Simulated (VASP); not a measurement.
**AlP: single point with PBE**

The system is AlP.

```xyz
2
Lattice="0.0000 2.6699 2.6699 2.6699 0.0000 2.6699 2.6699 2.6699 0.0000" Properties=species:S:1:pos:R:3 pbc="T T T"
P     4.0048    4.0048    4.0048
Al    0.0000    0.0000    0.0000
```

| Item | Value |
| --- | --- |
| Program | VASP 6.6.1 |
| Task | single point |
| Functional | PBE |
| Potentials or basis | VASP PAW PBE potentials, release 64 (P, Al) |
| Cutoff | 500 eV |
| k mesh | 8 × 8 × 8 |
| Occupations | fermi-dirac, width 0.05 eV |
| Spin | no spin polarisation |

```yaml
Pressure: 9.2 GPa
Band_gap_on_the_k_mesh: 1.44 eV, indirect (least direct gap 3.68 eV)
```

Levels at points of the mesh, in eV from the valence-band top:
```csv
k point,band 1,band 2,band 3,band 4,band 5,band 6,band 7,band 8
"(0.00, 0.00, 0.00)",-11.90,0.00,0.00,0.00,3.89,4.65,4.65,4.65
"(0.50, 0.00, 0.00)",-10.05,-5.84,-0.80,-0.80,3.07,4.83,4.83,8.45
"(0.50, 0.50, 0.00)",-9.32,-5.54,-2.24,-2.24,1.44,2.44,11.65,11.65
```

Run time: 8.5 s on 1 thread of Intel(R) Xeon(R) Platinum 8375C CPU @ 2.90GHz (Ice Lake) (shared host), peak memory 0.15 GiB.

A k mesh can miss the band edges. Expect the measured gap to be larger: semilocal functionals such as PBE lack the derivative discontinuity.
